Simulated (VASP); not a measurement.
# HfN (P6_3/mmc) in VASP: further runs, part 2 of 2

VASP 6.6.1. The steps go on from the part before.

## (3) Relaxation of cell and atoms, r2SCAN, target pressure 20 GPa, at which the enthalpy is minimised

The input, POSCAR:

```
HfN
1.0
    3.1339080200      0.0000000000      0.0000000000
   -1.5669540100      2.7140439600      0.0000000000
    0.0000000000      0.0000000000      5.4167677200
Hf N
2 2
Direct
    0.6666666700      0.3333333300      0.7500000000
    0.3333333300      0.6666666700      0.2500000000
    0.0000000000      0.0000000000      0.0000000000
    0.0000000000      0.0000000000      0.5000000000
```

The input, INCAR.step1:

```
ALGO = Normal
EDIFF = 1E-4
ENCUT = 600
GGA = PE
ISMEAR = 1
LASPH = True
LCHARG = False
LREAL = False
LWAVE = True
NELM = 60
PREC = Accurate
SIGMA = 0.05
```

The input, INCAR.step2:

```
ALGO = Normal
EDIFF = 1E-6
EDIFFG = -0.02
ENCUT = 600
IBRION = 2
ISIF = 3
ISMEAR = 1
ISTART = 1
LASPH = True
LCHARG = False
LMIXTAU = True
LREAL = False
LWAVE = False
METAGGA = R2SCAN
NELM = 60
NSW = 80
PREC = Accurate
PSTRESS = 200.0
SIGMA = 0.05
```

The input, KPOINTS:

```
k-points
0
Gamma
  6 6 3
```

Potentials or basis: VASP PAW PBE potentials, release 64 (Hf_pv, N).

The run is started by

```bash
> cat potpaw_PBE.64/Hf_pv/POTCAR potpaw_PBE.64/N/POTCAR > POTCAR
> cp INCAR.step1 INCAR
> mpirun -np 1 vasp_std > vasp.out
> cp INCAR.step2 INCAR
> mpirun -np 1 vasp_std > vasp.out
```

It took 6.9 min on 1 thread of Intel Xeon Platinum 8259CL at 2.50GHz (Skylake/Cascade Lake), shared host; peak memory 0.21 GiB.

It converged, with:

- Free energy: -116.2400 eV
- Relaxed volume: 10.80 Å³/atom
- Relaxed cell: a = 3.062 Å, b = 3.062 Å, c = 5.323 Å, α = 90.00°, β = 90.00°, γ = 120.00°
- Space group after relaxing (to 0.1 Å): P6_3/mmc (No. 194)
- Energy change on relaxing (the run minimises the enthalpy): +41.2 meV/atom
- Ionic steps: 7
- Pressure after relaxing: 20.2 GPa
- Band gap on the k mesh: zero (bands 15 and 16 overlap by 1.21 eV)

The path:
```
step  energy change (eV)  largest force (eV/Å)  pressure (GPa)  volume (Å³)
   1              0.0000                0.0000           -0.45        46.07
   2              2.3003                0.0000           98.49        36.95
   3              0.1429                0.0000           18.70        43.40
   4              0.1590                0.0000           19.83        43.27
   5              0.1659                0.0000           20.30        43.21
   6              0.1646                0.0000           20.21        43.22
   7              0.1649                0.0000           20.24        43.22
```

Final structure:
```yaml
crystal:
  lattice:
    - [3.06190, 0.00000, 0.00000]
    - [-1.53095, 2.65168, 0.00000]
    - [0.00000, 0.00000, 5.32286]
  atoms:
    - { symbol: Hf, position: [0.66667, 0.33333, 0.75000] }
    - { symbol: Hf, position: [0.33333, 0.66667, 0.25000] }
    - { symbol: N, position: [0.00000, 0.00000, 0.00000] }
    - { symbol: N, position: [0.00000, 0.00000, 0.50000] }
```

Levels at points of the mesh, in eV from the Fermi level:
```csv
k point,band 12,band 13,band 14,band 15,band 16,band 17,band 18,band 19
"(0.00, 0.00, 0.00)",-4.33,-4.33,-2.32,-0.86,0.62,0.62,1.41,1.93
"(0.50, 0.00, 0.00)",-6.37,-3.87,-3.31,-3.07,2.41,2.95,4.85,4.91
```

Caveat: the k points lie up to 0.39 Å⁻¹ apart in the final cell, too coarse for converged energies and pressures of a metal; the cell is relaxed towards a set pressure, so the run minimises the enthalpy, not the energy; the PAW data sets were made with another functional, which shifts forces and pressure a little; spin-orbit coupling is left out, which moves the levels of the heavy elements.

## (4) Relaxation of cell and atoms, r2SCAN, target pressure 40 GPa, at which the enthalpy is minimised

POSCAR is that of step 3.

The input, INCAR.step1:

```
PREC = Accurate
ENCUT = 600
ISMEAR = 1
SIGMA = 0.05
LREAL = False
LASPH = True
NELM = 60
GGA = PE
ALGO = Normal
EDIFF = 1E-4
LWAVE = True
LCHARG = False
```

The input, INCAR.step2:

```
PREC = Accurate
ENCUT = 600
EDIFF = 1E-7
ISMEAR = 1
SIGMA = 0.05
LREAL = False
LASPH = True
NELM = 60
ALGO = Normal
ISIF = 3
LWAVE = False
LCHARG = False
METAGGA = R2SCAN
LMIXTAU = True
IBRION = 2
NSW = 80
EDIFFG = -0.02
PSTRESS = 400.0
ISTART = 1
```

The input, KPOINTS:

```
Automatic mesh
0
Gamma
  6 6 3
```

The run is started by

```bash
> cat potpaw_PBE.64/Hf_pv/POTCAR potpaw_PBE.64/N/POTCAR > POTCAR
> cp INCAR.step1 INCAR
> mpirun -np 1 vasp_std > vasp.out
> cp INCAR.step2 INCAR
> mpirun -np 1 vasp_std > vasp.out
```

It took 12 min on 1 thread of Intel Xeon Platinum 8259CL at 2.50GHz (Skylake/Cascade Lake), shared host; peak memory 0.21 GiB.

The run converged. Its results:

| Property | Result |
| --- | --- |
| Free energy | -115.8546 eV |
| Relaxed volume | 10.29 Å³/atom |
| Relaxed cell | a = 3.012 Å, b = 3.012 Å, c = 5.238 Å, α = 90.00°, β = 90.00°, γ = 120.00° |
| Space group after relaxing (to 0.1 Å) | P6_3/mmc (No. 194) |
| Energy change on relaxing (the run minimises the enthalpy) | +137.6 meV/atom |
| Ionic steps | 10 |
| Pressure after relaxing | 40.2 GPa |
| Band gap on the k mesh | zero (bands 15 and 16 overlap by 1.27 eV) |

The path:
```csv
step,energy change (eV),largest force (eV/Å),pressure (GPa),volume (Å³)
1,0.0000,0.0000,-0.46,46.07
2,11.6382,0.0000,329.07,29.27
3,0.4020,0.0000,33.44,41.79
4,0.5000,0.0000,37.99,41.35
5,0.5468,0.0000,40.05,41.16
6,0.5235,0.0000,39.03,41.25
7,0.5238,0.0000,39.03,41.25
8,0.5233,0.0000,39.03,41.25
9,0.5882,0.0000,41.82,40.99
10,0.5503,0.0000,40.20,41.14
```

Final structure:
```
Hf N
1.0
     3.01155    0.00000    0.00000
    -1.50577    2.60808    0.00000
     0.00000    0.00000    5.23792
Hf N
2 2
Cartesian
  1.5058 0.8694 3.9284
  0.0000 1.7387 1.3095
  0.0000 0.0000 0.0000
  0.0000 0.0000 2.6190
```

Levels at points of the mesh, in eV from the Fermi level:
```csv
k point,band 12,band 13,band 14,band 15,band 16,band 17,band 18,band 19
"(0.00, 0.00, 0.00)",-4.47,-4.47,-2.31,-0.93,0.64,0.64,1.76,2.03
"(0.50, 0.00, 0.00)",-6.62,-3.89,-3.43,-3.08,2.62,3.16,5.17,5.22
```

Caveat: the k points lie up to 0.40 Å⁻¹ apart in the final cell, too coarse for converged energies and pressures of a metal; the cell is relaxed towards a set pressure, so the run minimises the enthalpy, not the energy; the PAW data sets were made with another functional, which shifts forces and pressure a little; spin-orbit coupling is left out, which moves the levels of the heavy elements.

## (5) Relaxation of cell and atoms, r2SCAN, target pressure 60 GPa, at which the enthalpy is minimised

POSCAR is that of step 4.

The input, INCAR.step1:

```
ALGO     = Normal         # electronic algorithm
EDIFF    = 1E-4           # SCF threshold, eV
ENCUT    = 600            # plane-wave cutoff, eV
GGA      = PE             # functional
ISMEAR   = 1              # smearing method
LASPH    = True           # aspherical terms in the spheres
LCHARG   = False          # write CHGCAR
LREAL    = False          # projectors in reciprocal space
LWAVE    = True           # write WAVECAR
NELM     = 100            # most SCF steps
PREC     = Accurate       # precision mode
SIGMA    = 0.05           # smearing width, eV
```

The input, INCAR.step2:

```
ALGO     = Normal         # electronic algorithm
EDIFF    = 1E-6           # SCF threshold, eV
EDIFFG   = -0.02          # ionic threshold
ENCUT    = 600            # plane-wave cutoff, eV
IBRION   = 2              # ionic algorithm
ISIF     = 3              # what is computed and relaxed
ISMEAR   = 1              # smearing method
ISTART   = 1            
LASPH    = True           # aspherical terms in the spheres
LCHARG   = False          # write CHGCAR
LMIXTAU  = True         
LREAL    = False          # projectors in reciprocal space
LWAVE    = False          # write WAVECAR
METAGGA  = R2SCAN         # meta-GGA
NELM     = 100            # most SCF steps
NSW      = 80             # ionic steps
PREC     = Accurate       # precision mode
PSTRESS  = 600.0        
SIGMA    = 0.05           # smearing width, eV
```

The input, KPOINTS:

```
k-points
0
Gamma
  6 6 3
```

The run is started by

```bash
> cat potpaw_PBE.64/Hf_pv/POTCAR potpaw_PBE.64/N/POTCAR > POTCAR
> cp INCAR.step1 INCAR
> mpirun -np 1 vasp_std > vasp.out
> cp INCAR.step2 INCAR
> mpirun -np 1 vasp_std > vasp.out
```

Wall time 9.2 min (1 thread of Intel Xeon Platinum 8259CL at 2.50GHz (Skylake/Cascade Lake), shared host); peak memory 0.23 GiB.

Results (log left out):

```yaml
Free_energy: -115.3337 eV
Relaxed_volume: 9.87 Å³/atom
Relaxed_cell: a = 2.969 Å, b = 2.969 Å, c = 5.168 Å, α = 90.00°, β = 90.00°, γ = 120.00°
Space_group_after_relaxing_to_0.1_Å: P6_3/mmc (No. 194)
Energy_change_on_relaxing_the_run_minimises_the_enthalpy: +267.8 meV/atom
Ionic_steps: 10
Pressure_after_relaxing: 60.2 GPa
Band_gap_on_the_k_mesh: zero (bands 15 and 16 overlap by 1.32 eV)
```

Stress tensor (GPa, compression positive):
```
60.27  0.00  0.00
 0.00 60.27  0.00
 0.00  0.00 60.14
```

Step by step:
```csv
step,energy change (eV),largest force (eV/Å),pressure (GPa),volume (Å³)
1,0.0000,0.0000,-0.45,46.07
2,33.9721,0.0000,852.70,22.74
3,0.6129,0.0000,42.85,40.90
4,0.8533,0.0000,52.33,40.09
5,1.0695,0.0000,60.17,39.47
6,1.0232,0.0000,58.53,39.59
7,1.0253,0.0000,58.55,39.59
8,1.0241,0.0000,58.56,39.59
9,1.1369,0.0000,62.51,39.29
10,1.0712,0.0000,60.22,39.46
```

Final structure:
```
Hf N
1.0
     2.96930    0.00000    0.00000
    -1.48465    2.57149    0.00000
     0.00000    0.00000    5.16826
Hf N
2 2
Direct
  0.66667 0.33333 0.75000
  0.33333 0.66667 0.25000
  0.00000 0.00000 0.00000
  0.00000 0.00000 0.50000
```

Levels at points of the mesh, in eV from the Fermi level:
```tsv
k point	band 11	band 12	band 13	band 14	band 15	band 16	band 17	band 18	band 19
(0.00, 0.00, 0.00)	-5.87	-4.58	-4.58	-2.29	-0.99	0.66	0.66	2.08	2.12
(0.50, 0.00, 0.00)	-6.83	-6.67	-3.87	-3.52	-3.08	2.82	3.35	5.46	5.49
```

Caveat: the k points lie up to 0.41 Å⁻¹ apart in the final cell, too coarse for converged energies and pressures of a metal; the cell is relaxed towards a set pressure, so the run minimises the enthalpy, not the energy; the PAW data sets were made with another functional, which shifts forces and pressure a little; spin-orbit coupling is left out, which moves the levels of the heavy elements.

## (6) Overview

| cell | gap on the mesh (eV) | pressure (GPa) |
| --- | --- | --- |
| relaxed | none | 0.2 |
| relaxed to 20 GPa | none | 20.2 |
| relaxed to 40 GPa | none | 40.2 |
| relaxed to 60 GPa | none | 60.2 |

Alike in all rows: task relaxation of cell and atoms; level r2SCAN; potentials or basis VASP PAW PBE potentials, release 64 (Hf_pv, N); no spin polarisation; k mesh 6 × 6 × 3; cutoff (eV) 600; smearing methfessel-paxton 0.05 eV.

Caveats: all runs use coarse meshes; the PAW data sets were made with another functional, which shifts forces and pressure a little; spin-orbit coupling is left out, which moves the levels of the heavy elements; the cell is relaxed towards a set pressure, so the run minimises the enthalpy, not the energy (at least some runs).

Total energies depend on the potentials used, so only differences within one code and one set of settings carry meaning.
